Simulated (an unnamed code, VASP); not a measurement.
# Two plane-wave programs on AlGa3N4

```
Al Ga N
1.0
     4.55955   -0.10336   -0.10336
    -0.10336    4.55955   -0.10336
    -0.10336   -0.10336    4.55955
Al Ga N
1 3 4
Direct
  0.00000 0.00000 0.00000
  0.50000 0.50000 0.00000
  0.50000 0.00000 0.50000
  0.00000 0.50000 0.50000
  0.75481 0.75481 0.24519
  0.75481 0.24519 0.75481
  0.24519 0.75481 0.75481
  0.24519 0.24519 0.24519
```

Change from the starting cell: equal engineering shear yz, xz and xy -0.0467, equal normal strain along x, y and z +0.0300.

Alike in both runs: task single point; functional LDA; k mesh 6 × 6 × 6; occupations gaussian, width 0.05 eV; no spin polarisation.

```csv
,VASP,unnamed code
version,VASP 6.6.1,unnamed code
potentials or method,"VASP PAW LDA potentials, release 64 (Al, Ga_d, N), cutoff 520 eV","scalar-relativistic, plane waves, PAW"
valence electrons in the cell,62,62
```

VASP gave:

```
gap on the k mesh at the Fermi level (eV)                     : 1.74
least direct gap on the mesh (eV)                             : 1.74
pressure (GPa)                                                : -12.9
traceless stress, the component that is largest in VASP (GPa) : 8.03
rms of the force components (eV/Å)                            : 0.353
```

Task: Which values does the unnamed code return?

Result: gap on the k mesh at the Fermi level (eV): 1.73; least direct gap on the mesh (eV): 1.73; pressure (GPa): -13.6; traceless stress, the component that is largest in VASP (GPa): 7.89; rms of the force components (eV/Å): 0.336.

LDA's correlation is that of Perdew and Zunger in VASP and of Perdew and Wang (1992) in the unnamed code. Atom by atom the forces differ by 0.020 eV/Å (rms over components).

Time and hardware:

- unnamed code: 7.9 s of wall time on 2 threads of an Arm Neoverse V2, started by `dft run input.yaml --threads 2 --pin off --max-ram 4096MiB --backend cpu --events-out ev --progress --plain --runs-dir out`.

Each run was timed once on a host shared with other jobs, which can slow it. A run may also have computed things that aren't shown. The unnamed code was a development build.
